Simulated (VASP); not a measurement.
# TiAl (P4/mmm) in VASP: further runs

The runs below take TiAl through single point, with PBEsol.

Everything below comes from runs of VASP 6.6.1. Logs are shortened: lines on timing, memory, paths and dates and some standing lists are left out, and cuts for length are marked.

## 1. The cell of the first run

Symmetry: P4/mmm, No. 123, tetragonal system. Conventional cell: a = 2.677 Å, b = 2.677 Å, c = 3.869 Å, α = 90.00°, β = 90.00°, γ = 90.00°. Ti (site symmetry 4/mmm) has 4 Ti at 2.68 Å and 8 Al at 2.71 Å within 3.5 Å. Al (site symmetry 4/mmm) has 4 Al at 2.68 Å and 8 Ti at 2.71 Å within 3.5 Å.

## 2. Single point, PBEsol

Contents of INCAR:

```
SYSTEM = TiAl
PREC     = Accurate       ! precision mode
ENCUT    = 520            ! plane-wave cutoff, eV
EDIFF    = 1E-6           ! SCF threshold, eV
ISMEAR   = 0              ! smearing method
SIGMA    = 0.1            ! smearing width, eV
LREAL    = .FALSE.        ! projectors in reciprocal space
LASPH    = .TRUE.         ! aspherical terms in the spheres
NELM     = 60             ! most SCF steps
ALGO     = Normal         ! electronic algorithm
ISIF     = 2              ! what is computed and relaxed
LWAVE    = .FALSE.        ! write WAVECAR
LCHARG   = .FALSE.        ! write CHGCAR
GGA      = PS             ! functional
NBANDS   = 14             ! bands
```

Contents of KPOINTS:

```
regular mesh
0
G
  14 14 10
  0 0 0
```

Contents of POSCAR:

```
TiAl
1.0
    2.6768146740      0.0000000000      0.0000000000
    0.0000000000      2.6768146740      0.0000000000
    0.0000000000      0.0000000000      3.8689206696
Ti Al
1 1
Direct
    0.5000000000      0.5000000000      0.5000000000
    0.0000000000      0.0000000000      0.0000000000
```

Potentials or basis: VASP PAW PBE potentials, release 64 (Ti_sv, Al).

The run is started by

```console
$ cat potpaw_PBE.64/Ti_sv/POTCAR potpaw_PBE.64/Al/POTCAR > POTCAR
$ mpirun -np 1 vasp_std > vasp.out
```

OUTCAR:

```text
SYSTEM = TiAl
   PREC = Accurate
   ENCUT = 520
   EDIFF = 1E-6
   ISMEAR = 0
   LREAL = .FALSE.
   LASPH = .TRUE.
   NELM = 60
   ISIF = 2
   GGA = PS

 ion  position               nearest neighbor table
   1  0.500  0.500  0.500-   2 2.71   2 2.71   2 2.71   2 2.71   2 2.71   2 2.71   2 2.71   2 2.71

   2  0.000  0.000  0.000-   1 2.71   1 2.71   1 2.71   1 2.71   1 2.71   1 2.71   1 2.71   1 2.71

  LATTYP: Found a simple tetragonal cell.
 ALAT       =     2.6768146740
 C/A-ratio  =     1.4453449868

  Lattice vectors:

 A1 = (   2.6768146740,   0.0000000000,   0.0000000000)
 A2 = (   0.0000000000,   2.6768146740,   0.0000000000)
 A3 = (   0.0000000000,   0.0000000000,   3.8689206696)

Analysis of symmetry for initial positions (statically):
=====================================================================
 Subroutine PRICEL returns:
 Original cell was already a primitive cell.

 Routine SETGRP: Setting up the symmetry group for a
 simple tetragonal supercell.

 Subroutine GETGRP returns: Found 16 space group operations
 (whereof 16 operations were pure point group operations)
 out of a pool of 16 trial point group operations.

The static configuration has the point symmetry D_4h.

Analysis of symmetry for dynamics (positions and initial velocities):
=====================================================================
 Subroutine PRICEL returns:
 Original cell was already a primitive cell.

 Routine SETGRP: Setting up the symmetry group for a
 simple tetragonal supercell.

 Subroutine GETGRP returns: Found 16 space group operations
 (whereof 16 operations were pure point group operations)
 out of a pool of 16 trial point group operations.

The dynamic configuration has the point symmetry D_4h.

 Subroutine INISYM returns: Found 16 space group operations
 (whereof 16 operations are pure point group operations),
 and found     1 'primitive' translations

----------------------------------------------------------------------------------------

                                     Primitive cell

  volume of cell :      27.7221

  direct lattice vectors                    reciprocal lattice vectors
     2.676814674  0.000000000  0.000000000     0.373578347  0.000000000  0.000000000
     0.000000000  2.676814674  0.000000000     0.000000000  0.373578347  0.000000000
     0.000000000  0.000000000  3.868920670     0.000000000  0.000000000  0.258470019

  length of vectors
     2.676814674  2.676814674  3.868920670     0.373578347  0.373578347  0.258470019

  position of ions in fractional coordinates (direct lattice)
     0.500000000  0.500000000  0.500000000
     0.000000000  0.000000000  0.000000000

  ion indices of the primitive-cell ions
   primitive index   ion index
                 1           1
                 2           2

----------------------------------------------------------------------------------------

 KPOINTS: regular mesh

Automatic generation of k-mesh.
 Grid dimensions read from file:
 generate k-points for:   14   14   10

 Generating k-lattice:

  Cartesian coordinates                     Fractional coordinates (reciprocal lattice)
     0.026684168  0.000000000  0.000000000     0.071428571  0.000000000  0.000000000
     0.000000000  0.026684168  0.000000000     0.000000000  0.071428571  0.000000000
     0.000000000  0.000000000  0.025847002     0.000000000  0.000000000  0.100000000

  Length of vectors
     0.026684168  0.026684168  0.025847002

  Shift w.r.t. Gamma in fractional coordinates (k-lattice)
     0.000000000  0.000000000  0.000000000

 Subroutine IBZKPT returns following result:
 ===========================================

 Found    216 irreducible k-points:

 Following reciprocal coordinates:
            Coordinates               Weight
  0.000000  0.000000  0.000000      1.000000
  0.071429  0.000000  0.000000      4.000000
  0.142857  0.000000  0.000000      4.000000
  0.214286  0.000000  0.000000      4.000000
  0.285714  0.000000  0.000000      4.000000
  0.357143  0.000000  0.000000      4.000000
[... 16 lines left out ...]
  0.285714  0.214286  0.000000      8.000000
  0.357143  0.214286  0.000000      8.000000
 [... further k-points ...]
   k-points           NKPTS =    216   k-points in BZ     NKDIM =    216   number of bands    NBANDS=     14
   number of dos      NEDOS =    301   number of ions     NIONS =      2
   total plane-waves  NPLWV =  12000
   dimension x,y,z NGX =    20 NGY =   20 NGZ =   30
   dimension x,y,z NGXF=    40 NGYF=   40 NGZF=   60
   ions per type =               1   1
   NGX,Y,Z   is equivalent  to a cutoff of  12.42, 12.42, 12.89 a.u.
   NGXF,Y,Z  is equivalent  to a cutoff of  24.84, 24.84, 25.78 a.u.
 SYSTEM =  TiAl
   PREC   = accura    normal or accurate (medium, high low for compatibility)
   ISTART =      0    job   : 0-new  1-cont  2-samecut
   ICHARG =      2    charge: 1-file 2-atom 10-const
   ISPIN  =      1    spin polarized calculation?
   LNONCOLLINEAR =      F non collinear calculations
   LSORBIT =      F    spin-orbit coupling
   LASPH  =      T    aspherical Exc in radial PAW
   ENCUT  =  520.0 eV  38.22 Ry    6.18 a.u.   4.98  4.98  7.19*2*pi/ulx,y,z
   NELM   =     60;   NELMIN=  2; NELMDL= -5     # of ELM steps
   EDIFF  = 0.1E-05   stopping-criterion for ELM
   LREAL  =      F    real-space projection
   EDIFFG = 0.1E-04   stopping-criterion for IOM
   NSW    =      0    number of steps for IOM
   IBRION =     -1    ionic relax: 0-MD 1-quasi-New 2-CG
   NFREE  =      0    steps in history (QN), initial steepest desc. (CG)
   ISIF   =      2    stress and relaxation
   ISYM   =      2    0-nonsym 1-usesym 2-fastsym
   POTIM  = 0.5000    time-step for ionic-motion
   TEBEG  =    0.0;   TEEND  =   0.0 temperature during run
   PSTRESS=    0.0 pullay stress
   NELECT =      15.0000    total number of electrons
   NUPDOWN=      -1.0000    fix difference up-down
   EMIN   =  10.00;   EMAX   =-10.00  energy-range for DOS
   EFERMI =   0.00;   METHOD = LEGACY
   ISMEAR =     0;   SIGMA  =   0.10  broadening in eV -4-tet -1-fermi 0-gaus
   EFERMI_NEDOS =   21; number of points for ismear=-14 and -15
   IALGO  =     38    algorithm
   IMIX   =      4    mixing-type and parameters
     AMIX     =   0.40;   BMIX     =  1.00
     AMIX_MAG =   1.60;   BMIX_MAG =  1.00
  volume/ion in A,a.u.               =      13.86        93.54
  Fermi-wavevector in a.u.,A,eV,Ry     =   1.334022  2.520937 24.213141  1.779616
  Thomas-Fermi vector in A             =   2.462836
   LORBIT       =      0    0 simple, 1 ext, 2 COOP (PROOUT), +10 PAW based schemes
   GGA     = PS    functional components
   LHFCALC =     F    Hartree Fock is set to
   AEXX    =    0.0000 exact exchange contribution
   IVDW    =     0    specifies the selected vdW correction
   LEPSILON=     F    determine dielectric tensor
   LRPA    =     F    only Hartree local field effects (RPA)
 non-spin polarized calculation
 Gauss-broadening in eV      SIGMA  =   0.10
  energy-cutoff  :      520.00
  volume of cell :       27.72
 maximum number of plane-waves:       768
 NGX is ok and might be reduce to    20

 number of electron      15.0000002 magnetization

 Free energy of the ion-electron system (eV)
  ---------------------------------------------------
  ext. energy  EPLUGINS =         0.00000000
  ---------------------------------------------------
  free energy    TOTEN  =       -13.03572321 eV

  energy without entropy =      -13.02797011  energy(sigma->0) =      -13.03184666

 E-fermi :   9.9402     XC(G=0): -11.8394

 val. band max:        9.9264033312   @ k =   0.5000   0.3571   0.1000
 cond. band min:       9.9419306159   @ k =   0.0000   0.0000   0.1000
 fundamental gap:      0.0155272847
 Fermi energy:         9.9402034151

 k-point     1 :       0.0000    0.0000    0.0000
  band No.  band energies     occupation
      1     -46.1087      2.00000
      2     -22.6333      2.00000
      3     -22.0304      2.00000
      4     -22.0304      2.00000
      5       0.1988      2.00000
      6       7.7206      2.00000
      7       8.8612      2.00000
      8       9.8143      1.92503
      9      12.5361      0.00000
     10      12.5361      0.00000
     11      13.9304      0.00000
     12      17.3468      0.00000
     13      19.5762      0.00000
     14      19.5763      0.00000

 k-point     2 :       0.0714    0.0000    0.0000
  band No.  band energies     occupation
      1     -46.1033      2.00000
      2     -22.6283      2.00000
      3     -22.0714      2.00000
      4     -22.0268      2.00000
      5       0.3125      2.00000
      6       7.8174      2.00000
      7       8.9158      2.00000
      8       9.6789      1.99978
      9      12.5580      0.00000
     10      12.6766      0.00000
     11      13.8030      0.00000
     12      17.3364      0.00000
     13      17.8739      0.00000
     14      19.7240      0.00000

 k-point     3 :       0.1429    0.0000    0.0000
  band No.  band energies     occupation
      1     -46.0881      2.00000
      2     -22.6140      2.00000
      3     -22.1853      2.00000
      4     -22.0169      2.00000
      5       0.6494      2.00000
      6       8.0805      2.00000
      7       9.0432      2.00000
      8       9.3424      2.00000
      9      12.6200      0.00000
     10      13.0431      0.00000
     11      13.4714      0.00000
     12      16.1302      0.00000
     13      17.3112      0.00000
     14      20.1324      0.00000

 k-point     4 :       0.2143    0.0000    0.0000
  band No.  band energies     occupation
      1     -46.0661      2.00000
      2     -22.5933      2.00000
      3     -22.3474      2.00000
      4     -22.0026      2.00000
      5       1.1978      2.00000
      6       8.4316      2.00000
      7       8.9256      2.00000
      8       9.0946      2.00000
      9      12.7114      0.00000
     10      13.0428      0.00000
     11      13.5511      0.00000
     12      14.7459      0.00000
     13      17.2233      0.00000
     14      20.7356      0.00000

 k-point     5 :       0.2857    0.0000    0.0000
  band No.  band energies     occupation
      1     -46.0416      2.00000
      2     -22.5702      2.00000
      3     -22.5239      2.00000
      4     -21.9866      2.00000
      5       1.9420      2.00000
      6       8.5205      2.00000
      7       8.5459      2.00000
      8       8.9940      2.00000
      9      12.6175      0.00000
     10      12.8153      0.00000
     11      14.0806      0.00000
[... 276 lines left out ...]
 k-point    22 :       0.2143    0.2143    0.0000
  band No.  band energies     occupation
      1     -46.0243      2.00000
      2     -22.5545      2.00000
      3     -22.3252      2.00000
      4     -22.2971      2.00000
      5       2.1466      2.00000
      6       8.8139      2.00000
      7       8.9438      2.00000
      8       9.6612      1.99992
      9      11.2357      0.00000
     10      12.1067      0.00000
     11      14.5396      0.00000
     12      15.4686      0.00000
     13      17.0241      0.00000
     14      17.7719      0.00000

 k-point    23 :       0.2857    0.2143    0.0000
  band No.  band energies     occupation
      1     -46.0002      2.00000
      2     -22.5322      2.00000
      3     -22.4842      2.00000
      4     -22.2893      2.00000
      5       2.8511      2.00000
      6       8.6998      2.00000
      7       8.8270      2.00000
      8       9.7704      1.98366
      9      11.0227      0.00000
     10      11.8583      0.00000
     11      14.1417      0.00000
     12      16.1812      0.00000
     13      17.1227      0.00000
     14      17.9044      0.00000

 k-point    24 :       0.3571    0.2143    0.0000
  band No.  band energies     occupation
      1     -45.9784      2.00000
      2     -22.6359      2.00000
      3     -22.5120      2.00000
      4     -22.2712      2.00000
      5       3.7201      2.00000
      6       8.0253      2.00000
      7       8.6445      2.00000
      8       9.9430      0.96814
      9      11.0085      0.00000
     10      11.5024      0.00000
     11      14.2782      0.00000
     12      16.8890      0.00000
     13      17.6880      0.00000
     14      18.0241      0.00000

 [... further k-points ...]

------------------------ aborting loop because EDIFF is reached ----------------------------------------

  FORCE on cell =-STRESS in cart. coord.  units (eV):
  Direction    XX          YY          ZZ          XY          YZ          ZX
  --------------------------------------------------------------------------------------
  -------------------------------------------------------------------------------------
  Total        3.4733400      3.4733400      3.4757997      0.0000000     -0.0000000      0.0000000
  in kB      200.7388595    200.7388595    200.8810158      0.0000000     -0.0000000      0.0000000
  external PRESSURE =     200.7862449 kB  Pullay stress =       0.0000000 kB

 VOLUME and BASIS-vectors are now :
 -----------------------------------------------------------------------------
  energy-cutoff  :      520.00
  volume of cell :       27.72
      direct lattice vectors                 reciprocal lattice vectors
     2.676814674  0.000000000  0.000000000     0.373578347  0.000000000  0.000000000
     0.000000000  2.676814674  0.000000000     0.000000000  0.373578347  0.000000000
     0.000000000  0.000000000  3.868920670     0.000000000  0.000000000  0.258470019

 POSITION                                       TOTAL-FORCE (eV/Angst)
 -----------------------------------------------------------------------------------
      1.33841      1.33841      1.93446         0.000000      0.000000      0.000000
      0.00000      0.00000      0.00000         0.000000      0.000000      0.000000
 -----------------------------------------------------------------------------------
    total drift:                                0.000000      0.000000      0.000000

  FREE ENERGIE OF THE ION-ELECTRON SYSTEM (eV)
  ---------------------------------------------------
  free  energy   TOTEN  =       -13.0357232057 eV

  energy  without entropy=      -13.0279701085  energy(sigma->0) =      -13.03184666
```

Wall time 25 s (1 thread of AMD EPYC 9R45 (Zen 5), shared host); peak memory 0.17 GiB.

Results:

```
Free energy            : -13.0357 eV
Pressure               : 20.1 GPa
Band gap on the k mesh : zero (an odd number of electrons rules out a gap without spin polarisation)
```

Levels at points of the mesh, in eV from the Fermi level:
| k point | band 6 | band 7 | band 8 | band 9 | band 10 | band 11 |
| --- | --- | --- | --- | --- | --- | --- |
| (0.00, 0.00, 0.00) | -2.22 | -1.08 | -0.13 | 2.60 | 2.60 | 3.99 |
| (0.50, 0.00, 0.00) | -4.55 | -2.04 | -0.32 | 2.02 | 3.06 | 5.32 |
| (0.50, 0.50, 0.00) | -0.63 | -0.38 | -0.38 | -0.30 | -0.30 | 5.18 |
| (0.00, 0.00, 0.50) | -5.59 | -0.87 | 0.69 | 2.18 | 2.18 | 4.01 |
| (0.50, 0.00, 0.50) | -3.16 | -1.26 | -0.92 | 1.60 | 2.07 | 2.76 |
| (0.50, 0.50, 0.50) | -2.63 | -2.63 | 2.58 | 2.76 | 2.77 | 4.92 |

Caveat: the cell stands under pressure; the PAW data sets were made with another functional, which shifts forces and pressure a little.

## 3. Single point, PBEsol

This run uses another cell than the first one, of 14.68 Å³/atom.

Contents of INCAR:

```
PREC = Accurate
ENCUT = 520
EDIFF = 1E-7
ISMEAR = 0
SIGMA = 0.1
LREAL = False
LASPH = True
NELM = 60
ALGO = Normal
ISIF = 2
LWAVE = False
LCHARG = False
GGA = PS
NBANDS = 14
```

Contents of KPOINTS:

```
Automatic mesh
0
Gamma
  14 14 10
```

Contents of POSCAR:

```
TiAl
1.0
    2.7282702144      0.0000000000      0.0000000000
    0.0000000000      2.7282702144      0.0000000000
    0.0000000000      0.0000000000      3.9438335181
Ti Al
1 1
Direct
    0.5000000000      0.5000000000      0.5000000000
    0.0000000000      0.0000000000      0.0000000000
```

Potentials or basis: VASP PAW PBE potentials, release 64 (Ti_sv, Al).

The run is started by

```console
$ cat potpaw_PBE.64/Ti_sv/POTCAR potpaw_PBE.64/Al/POTCAR > POTCAR
$ mpirun -np 1 vasp_std > vasp.out
```

Run time: 28 s. Hardware: 1 thread of AMD EPYC 9R45 (Zen 5), shared host; peak memory 0.18 GiB.

The run converged. Its results:

```yaml
Free_energy: -13.1873 eV
Pressure: 10.0 GPa
Band_gap_on_the_k_mesh: zero (an odd number of electrons rules out a gap without spin polarisation)
```

Levels at points of the mesh, in eV from the Fermi level:
```csv
k point,band 6,band 7,band 8,band 9,band 10,band 11
"(0.00, 0.00, 0.00)",-2.09,-0.98,-0.24,2.43,2.43,3.72
"(0.50, 0.00, 0.00)",-4.55,-1.92,-0.30,1.91,2.86,4.95
"(0.50, 0.50, 0.00)",-0.55,-0.36,-0.36,-0.32,-0.32,4.83
"(0.00, 0.00, 0.50)",-5.48,-0.79,0.66,2.04,2.04,3.74
"(0.50, 0.00, 0.50)",-3.09,-1.24,-1.02,1.50,1.96,2.59
"(0.50, 0.50, 0.50)",-2.49,-2.49,2.40,2.40,2.73,4.62
```

Caveat: the cell stands under pressure; the PAW data sets were made with another functional, which shifts forces and pressure a little.

(Part 1 of 2 ends here.)

The gap in the log of VASP goes by the Fermi energy; the results here count the filled bands.